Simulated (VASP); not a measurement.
The system is InSe.

```
In Se
1.0
     2.01325    1.16235    8.49590
    -2.01325    1.16235    8.49590
     0.00000   -2.32470    8.49590
In Se
2 2
Direct
  0.88860 0.88860 0.88860
  0.00000 0.00000 0.00000
  0.17190 0.17190 0.17190
  0.38350 0.38350 0.38350
```

Program: VASP 6.6.1. Alike in all runs: task single point; potentials or basis VASP PAW PBE potentials, release 64 (In_d, Se); no spin polarisation; cell as given; k mesh 8 × 8 × 8; cutoff (eV) 520; smearing fermi-dirac 0.05 eV.

**Question.** Order these runs on this cell by their band gap on the k mesh, lowest first.
A. level RPBE+D3(BJ)
B. level r2SCAN
C. level BLYP+D4

**Answer.** C (0.33 eV), A (0.51 eV), B (0.80 eV).

Caveats: spin-orbit coupling is left out, which moves the levels of the heavy elements; the cell stands under tension (at least some runs).

A k mesh can miss the band edges.

Time and hardware: 3 timed runs behind this (inputs of 4 atoms) took 12 to 45 min of wall time each, on one MPI rank of AMD EPYC 9R45 (Zen 5) or Intel Xeon 6975P-C (Granite Rapids). The hosts were shared with other jobs, which can slow a run.
